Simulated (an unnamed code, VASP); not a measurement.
## One calculation of VCo, two programs

```
V Co
1.0
     2.89043    0.00000    0.00000
     0.00000    2.89043    0.00000
     0.00000    0.00000    2.89043
V Co
1 1
Direct
  0.00000 0.00000 0.00000
  0.50000 0.50000 0.50000
```

Alike in both runs: task single point; functional LDA; k mesh 10 × 10 × 10; collinear spin.

|  | VASP | unnamed code |
| --- | --- | --- |
| version | VASP 6.6.1 | unnamed code |
| potentials or method | VASP PAW LDA potentials, release 64 (V_sv, Co_sv), cutoff 690 eV | plane waves, PAW |
| occupations | fermi-dirac, width 0.1 eV | fermi-dirac |
| valence electrons in the cell | 30 | 30 |

The unnamed code gave:

- net moment per atom (μB): 0.81
- size of the moment on the site where the two differ most (μB): 1.05

Q: Which values does VASP return?

A: net moment per atom (μB): 0.75; size of the moment on the site where the two differ most (μB): 0.93.

LDA's correlation is that of Perdew and Zunger in VASP and of Perdew and Wang (1992) in the unnamed code. Site moments also hang on the region over which each program counts them.
